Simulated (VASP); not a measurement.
A run of VASP 6.6.1 is set up as follows.

Contents of INCAR:

```
SYSTEM = HfSiO4
PREC     = Accurate       ! precision mode
ENCUT    = 600            ! plane-wave cutoff, eV
EDIFF    = 1E-7           ! SCF threshold, eV
ISMEAR   = 0              ! smearing method
SIGMA    = 0.02           ! smearing width, eV
LREAL    = .FALSE.        ! projectors in reciprocal space
LASPH    = .TRUE.         ! aspherical terms in the spheres
NELM     = 80             ! most SCF steps
ALGO     = Normal         ! electronic algorithm
ISIF     = 3              ! what is computed and relaxed
LWAVE    = .FALSE.        ! write WAVECAR
LCHARG   = .FALSE.        ! write CHGCAR
GGA      = PE             ! functional
IBRION   = 2              ! ionic algorithm
NSW      = 100            ! ionic steps
EDIFFG   = -0.005         ! ionic threshold
```

Contents of KPOINTS:

```
regular mesh
0
G
  6 6 6
  0 0 0
```

File POSCAR:

```
HfSiO4
1.0
   -3.3197545263      3.3197545263      3.0062646184
    3.3197545263     -3.3197545263      3.0062646184
    3.3197545263      3.3197545263     -3.0062646184
Hf Si O
2 2 8
Direct
    0.0000000000      0.0000000000      0.0000000000
    0.7500000000      0.2500000000      0.5000000000
    0.2500000000      0.7500000000      0.5000000000
    0.5000000000      0.5000000000      0.0000000000
    0.1347960297      0.3193123530      0.8154836766
    0.0693123530      0.7538286764      0.6845163234
    0.0693123530      0.3847960297      0.3154836766
    0.5038286764      0.3193123530      0.1845163234
    0.6806876470      0.4961713236      0.8154836766
    0.6152039703      0.9306876470      0.6845163234
    0.2461713236      0.9306876470      0.3154836766
    0.6806876470      0.8652039703      0.1845163234
```

Potentials or basis: VASP PAW PBE potentials, release 64 (Hf_pv, Si, O).

Command:

```bash
$ cat potpaw_PBE.64/Hf_pv/POTCAR potpaw_PBE.64/Si/POTCAR potpaw_PBE.64/O/POTCAR > POTCAR
$ mpirun -np 1 vasp_std > vasp.out
```

Problem. Estimate the relaxed cell.

Solution. a = 5.560 Å, b = 5.560 Å, c = 5.560 Å, α = 106.95°, β = 106.95°, γ = 114.63°.

Problem. What does it give for the space group after relaxing (to 0.1 Å)?

Solution. I4_1/amd (No. 141).

Problem. What does it give for the relaxed volume?

Solution. 10.96 Å³/atom.

Problem. Predict the band gap on the k mesh.

Solution. 5.34 eV (least direct gap 5.68 eV).

Forces on the atoms (eV/Å):
```
Hf   0.000  0.000  0.000
Hf   0.000  0.000  0.000
Si   0.000  0.000  0.000
Si   0.000  0.000  0.000
O    0.000 -0.001 -0.002
O    0.001  0.000 -0.002
O   -0.001  0.000 -0.002
O    0.000  0.001 -0.002
O   -0.001  0.000  0.002
O    0.000  0.001  0.002
O    0.000 -0.001  0.002
O    0.001  0.000  0.002
```

Caveat: spin-orbit coupling is left out, which moves the levels of the heavy elements. A k mesh can miss the band edges.

The PBE cell relaxation behind this (12 atoms in its input) took 54 min of wall time on one MPI rank of Intel Xeon 8259CL. The host was shared, so the time is rough.
